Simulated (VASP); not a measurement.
# InAs in VASP: notebook

Runs on InAs. Level: PBE. Tasks: single point.

Program: VASP 6.6.1. These are calculated values, not measurements. Logs are shortened: lines on timing, memory, paths and dates and some standing lists are left out, and cuts for length are marked.

### 1 The cell of the first run

The cell holds a slab with vacuum, 2 atoms: a = 4.375 Å, b = 6.187 Å, c = 16.000 Å, α = 90.00°, β = 90.00°, γ = 90.00°.

### 2 Single point, PBE, non-collinear spin, zero start, spin-orbit coupling

INCAR reads:

```
PREC = Accurate
ENCUT = 400
EDIFF = 1E-6
ISMEAR = -1
SIGMA = 0.02
LREAL = F
LASPH = T
NELM = 200
ALGO = Normal
ISIF = 2
LWAVE = F
LCHARG = F
LNONCOLLINEAR = T
MAGMOM = 0 0 0 0 0 0
LORBIT = 11
LSORBIT = T
GGA_COMPAT = F
LORBMOM = T
LDIPOL = T
IDIPOL = 3
DIPOL = 0.5 0.5 0.500
GGA = PE
NBANDS = 30
NELMDL = -8
```

KPOINTS reads:

```
regular mesh
0
Gamma
  6 4 1
```

POSCAR reads:

```
InAs
1.0
    4.3748353786      0.0000000000      0.0000000000
    0.0000000000      6.1869515255      0.0000000000
    0.0000000000      0.0000000000     16.0000000000
In As
1 1
Direct
    0.2500000000      0.1250000000      0.5000000000
    0.7500000000      0.8750000000      0.5000000000
```

Potentials or basis: VASP PAW PBE potentials, release 64 (In_d, As).

Command:

```console
> cat potpaw_PBE.64/In_d/POTCAR potpaw_PBE.64/As/POTCAR > POTCAR
> mpirun -np 1 vasp_ncl > vasp.out
```

OUTCAR:

```text
PREC = Accurate
   ENCUT = 400
   EDIFF = 1E-6
   ISMEAR = -1
   LREAL = F
   LASPH = T
   NELM = 200
   ISIF = 2
   LNONCOLLINEAR = T
   LORBIT = 11
   LSORBIT = T
   GGA = PE
   NELMDL = -8

 ion  position               nearest neighbor table
   1  0.250  0.125  0.500-   2 2.68   2 2.68
   2  0.750  0.875  0.500-   1 2.68   1 2.68

  LATTYP: Found a simple orthorhombic cell.
 ALAT       =     4.3748353786
 B/A-ratio  =     1.4142135624
 C/A-ratio  =     3.6572804724

  Lattice vectors:

 A1 = (   4.3748353786,   0.0000000000,   0.0000000000)
 A2 = (   0.0000000000,   6.1869515255,   0.0000000000)
 A3 = (   0.0000000000,   0.0000000000,  16.0000000000)

Analysis of symmetry for initial positions (statically):
=====================================================================
 Subroutine PRICEL returns:
 Original cell was already a primitive cell.

 Routine SETGRP: Setting up the symmetry group for a
 simple orthorhombic supercell.

 Subroutine GETGRP returns: Found  4 space group operations
 (whereof  2 operations were pure point group operations)
 out of a pool of  8 trial point group operations.

The static configuration has the point symmetry C_1h.
 The point group associated with its full space group is C_2v.

Analysis of symmetry for dynamics (positions and initial velocities):
=====================================================================
 Subroutine PRICEL returns:
 Original cell was already a primitive cell.

 Routine SETGRP: Setting up the symmetry group for a
 simple orthorhombic supercell.

 Subroutine GETGRP returns: Found  4 space group operations
 (whereof  2 operations were pure point group operations)
 out of a pool of  8 trial point group operations.

The dynamic configuration has the point symmetry C_1h.
 The point group associated with its full space group is C_2v.

Analysis of structural, dynamic, and magnetic symmetry:
=====================================================================
 Subroutine PRICEL returns:
 Original cell was already a primitive cell.

 Routine SETGRP: Setting up the symmetry group for a
 simple orthorhombic supercell.

 Subroutine GETGRP returns: Found  4 space group operations
 (whereof  2 operations were pure point group operations)
 out of a pool of  8 trial point group operations.

The overall configuration has the point symmetry C_1h.
 The point group associated with its full space group is C_2v.

 Subroutine INISYM returns: Found  4 space group operations
 (whereof  2 operations are pure point group operations),
 and found     1 'primitive' translations

----------------------------------------------------------------------------------------

                                     Primitive cell

  volume of cell :     433.0703

  direct lattice vectors                    reciprocal lattice vectors
     4.374835379  0.000000000  0.000000000     0.228580030  0.000000000  0.000000000
     0.000000000  6.186951525  0.000000000     0.000000000  0.161630489  0.000000000
     0.000000000  0.000000000 16.000000000     0.000000000  0.000000000  0.062500000

  length of vectors
     4.374835379  6.186951525 16.000000000     0.228580030  0.161630489  0.062500000

  position of ions in fractional coordinates (direct lattice)
     0.250000000  0.125000000  0.500000000
     0.750000000  0.875000000  0.500000000

  ion indices of the primitive-cell ions
   primitive index   ion index
                 1           1
                 2           2

----------------------------------------------------------------------------------------

 KPOINTS: regular mesh

Automatic generation of k-mesh.
 Grid dimensions read from file:
 generate k-points for:    6    4    1
[... 101 lines left out ...]

 dipolmoment           0.000000      0.000000     -0.000000 electrons x Angstroem

 Free energy of the ion-electron system (eV)
  ---------------------------------------------------
  ext. energy  EPLUGINS =         0.00000000
  ---------------------------------------------------
  free energy    TOTEN  =        -5.47822319 eV

  energy without entropy =       -5.47586233  energy(sigma->0) =       -5.47704276

 E-fermi :  -3.4855     XC(G=0):  -2.1339

 val. band max:       -3.5087630564   @ k =   0.5000   0.0000   0.0000
 cond. band min:      -3.4377970935   @ k =   0.5000   0.2500   0.0000
 fundamental gap:      0.0709659629
 Fermi energy:        -3.4855345857

 k-point     1 :       0.0000    0.0000    0.0000
  band No.  band energies     occupation
      1     -18.4423      1.00000
      2     -18.4423      1.00000
      3     -18.3735      1.00000
      4     -18.3735      1.00000
      5     -17.6069      1.00000
      6     -17.6069      1.00000
[... 517 lines left out ...]
     29       2.8915      0.00000
     30       2.8915      0.00000

------------------------ aborting loop because EDIFF is reached ----------------------------------------

 vacuum level on the upper side and lower side of the slab       (xc-potential included)        -0.109        -0.109

  FORCE on cell =-STRESS in cart. coord.  units (eV):
  Direction    XX          YY          ZZ          XY          YZ          ZX
  --------------------------------------------------------------------------------------
  -------------------------------------------------------------------------------------
  Total       -1.9045167     -2.2274031     -0.0205490      0.0000000      0.0000000      0.0000000
  in kB       -7.0459079     -8.2404511     -0.0760225      0.0000000      0.0000000      0.0000000
  external PRESSURE =      -5.1207938 kB  Pullay stress =       0.0000000 kB

 VOLUME and BASIS-vectors are now :
 -----------------------------------------------------------------------------
  energy-cutoff  :      400.00
  volume of cell :      433.07
      direct lattice vectors                 reciprocal lattice vectors
     4.374835379  0.000000000  0.000000000     0.228580030  0.000000000  0.000000000
     0.000000000  6.186951525  0.000000000     0.000000000  0.161630489  0.000000000
     0.000000000  0.000000000 16.000000000     0.000000000  0.000000000  0.062500000

 POSITION                                       TOTAL-FORCE (eV/Angst)
 -----------------------------------------------------------------------------------
      1.09371      0.77337      8.00000         0.000000     -1.180360      0.000000
      3.28113      5.41358      8.00000         0.000000      1.180360      0.000000
 -----------------------------------------------------------------------------------
    total drift:                                0.000000     -0.000027      0.000000

  FREE ENERGIE OF THE ION-ELECTRON SYSTEM (eV)
  ---------------------------------------------------
  free  energy   TOTEN  =        -5.4782231920 eV

  energy  without entropy=       -5.4758623303  energy(sigma->0) =       -5.47704276

 vacuum level on the upper side and lower side of the slab         1.149         1.149

 orbital moment (x)

 # of ion     p       d       tot
 ----------------------------------------
  1         0.000   0.000   0.000
  2         0.000   0.000   0.000
 ----------------------------------------
            0.000   0.000   0.000

 orbital moment (y)

 # of ion     p       d       tot
 ----------------------------------------
  1         0.000   0.000   0.000
  2         0.000   0.000   0.000
 ----------------------------------------
            0.000   0.000   0.000

 orbital moment (z)

 # of ion     p       d       tot
 ----------------------------------------
  1         0.000  -0.000  -0.000
  2        -0.000   0.000  -0.000
 ----------------------------------------
           -0.000  -0.000  -0.000

 Spin-Orbit-Coupling matrix elements

 Ion:    1  E_soc:     -0.0692592
 l=   1
     0.0000000    -0.0025089    -0.0068438
    -0.0025089     0.0000000    -0.0067022
    -0.0068438    -0.0067022     0.0000000
 l=   2
     0.0000000    -0.0012296     0.0000000    -0.0012588    -0.0049231
    -0.0012296     0.0000000    -0.0037444    -0.0012618    -0.0012822
     0.0000000    -0.0037444     0.0000000    -0.0036129     0.0000000
    -0.0012588    -0.0012618    -0.0036129     0.0000000    -0.0012620
    -0.0049231    -0.0012822     0.0000000    -0.0012620     0.0000000
 l=   3
     0.0000000     0.0000000     0.0000000     0.0000000     0.0000000     0.0000000     0.0000000
     0.0000000     0.0000000     0.0000000     0.0000000     0.0000000     0.0000000     0.0000000
     0.0000000     0.0000000     0.0000000     0.0000000     0.0000000     0.0000000     0.0000000
     0.0000000     0.0000000     0.0000000     0.0000000     0.0000000     0.0000000     0.0000000
     0.0000000     0.0000000     0.0000000     0.0000000     0.0000000     0.0000000     0.0000000
     0.0000000     0.0000000     0.0000000     0.0000000     0.0000000     0.0000000     0.0000000
     0.0000000     0.0000000     0.0000000     0.0000000     0.0000000     0.0000000     0.0000000

 Ion:    2  E_soc:     -0.0482664
 l=   1
     0.0000000    -0.0066754    -0.0060384
    -0.0066754     0.0000000    -0.0114281
    -0.0060384    -0.0114281     0.0000000
 l=   2
     0.0000000     0.0000049     0.0000000    -0.0000005     0.0000046
     0.0000049     0.0000000     0.0000009    -0.0000004    -0.0000008
     0.0000000     0.0000009     0.0000000     0.0000011     0.0000000
    -0.0000005    -0.0000004     0.0000011     0.0000000    -0.0000010
     0.0000046    -0.0000008     0.0000000    -0.0000010     0.0000000
 l=   3
     0.0000000     0.0000000     0.0000000     0.0000000     0.0000000     0.0000000     0.0000000
     0.0000000     0.0000000     0.0000000     0.0000000     0.0000000     0.0000000     0.0000000
     0.0000000     0.0000000     0.0000000     0.0000000     0.0000000     0.0000000     0.0000000
     0.0000000     0.0000000     0.0000000     0.0000000     0.0000000     0.0000000     0.0000000
     0.0000000     0.0000000     0.0000000     0.0000000     0.0000000     0.0000000     0.0000000
     0.0000000     0.0000000     0.0000000     0.0000000     0.0000000     0.0000000     0.0000000
     0.0000000     0.0000000     0.0000000     0.0000000     0.0000000     0.0000000     0.0000000

 total charge

# of ion       s       p       d       tot
------------------------------------------
    1        0.994   0.438   9.849  11.282
    2        1.284   1.355   0.010   2.649
--------------------------------------------------
tot          2.278   1.793   9.859  13.930

 magnetization (x)

# of ion       s       p       d       tot
------------------------------------------
    1        0.000   0.000   0.000   0.000
    2        0.000   0.000   0.000   0.000
--------------------------------------------------
tot          0.000   0.000   0.000   0.000

 magnetization (y)

# of ion       s       p       d       tot
------------------------------------------
    1        0.000   0.000   0.000   0.000
    2        0.000   0.000   0.000   0.000
--------------------------------------------------
tot          0.000   0.000   0.000   0.000

 magnetization (z)

# of ion       s       p       d       tot
------------------------------------------
    1        0.000   0.000   0.000   0.000
    2        0.000   0.000   0.000   0.000
--------------------------------------------------
tot          0.000   0.000   0.000   0.000
```

Run time: 13 min. Hardware: 1 thread of Intel Xeon 8259CL, shared host; peak memory 0.97 GiB.

Results:

```yaml
Free_energy: -5.4782 eV
Largest_force: 1.180 eV/Å
Net_moment: 0.00 μB per cell
Valence_electrons_inside_the_program's_atomic_spheres: In 11.28; As 2.65
```

Forces in eV/Å, atoms in the order of the input:
```
In   0.000 -1.180  0.000
As   0.000  1.180  0.000
```

Moments on the atoms (μB; x, y, z):
```
In  0.00 0.00 0.00
As  0.00 0.00 0.00
```

### 3 Single point, PBE

INCAR reads:

```
SYSTEM = InAs
PREC = Accurate
ENCUT = 400
EDIFF = 1E-6
ISMEAR = -1
SIGMA = 0.02
LREAL = .False.
LASPH = .True.
NELM = 120
ALGO = Normal
ISIF = 2
LWAVE = .False.
LCHARG = .False.
LDIPOL = .True.
IDIPOL = 3
DIPOL = 0.5 0.5 0.500
GGA = PE
NBANDS = 16
GGA_COMPAT = .False.
NELMDL = -8
```

KPOINTS reads:

```
Automatic mesh
0
Gamma
  6 4 1
  0 0 0
```

POSCAR is that of step 2.

Potentials or basis: VASP PAW PBE potentials, release 64 (In_d, As).

Command:

```console
> cat potpaw_PBE.64/In_d/POTCAR potpaw_PBE.64/As/POTCAR > POTCAR
> mpirun -np 1 vasp_std > vasp.out
```

It used 89 s of CPU time on 1 thread of Intel Xeon 8481C, on a shared host.

It converged, with:

```yaml
Free_energy: -5.4201 eV
Largest_force: 1.209 eV/Å
Band_gap_on_the_k_mesh: 0.01 eV
```

Forces on the atoms (eV/Å):
```
In   0.000 -1.209  0.000
As   0.000  1.209  0.000
```

Levels at points of the mesh, in eV from the valence-band top:
```
           k point  band 7  band 8  band 9  band 10  band 11  band 12
(0.00, 0.00, 0.00)   -3.59   -0.89   -0.81     0.17     2.85     3.08
(0.50, 0.00, 0.00)   -4.99   -1.20    0.00     0.01     2.08     3.50
(0.00, 0.50, 0.00)   -3.85   -0.81   -0.77     1.06     2.36     2.64
(0.50, 0.50, 0.00)   -4.93   -1.46   -0.44     0.03     2.20     5.01
```

Caveat: the smearing spreads over this small gap; semilocal functionals underestimate gaps, and a narrow one can read as zero; spin-orbit coupling is left out, which moves the levels of the heavy elements.

The gap in the log of VASP goes by the Fermi energy; the results here count the filled bands.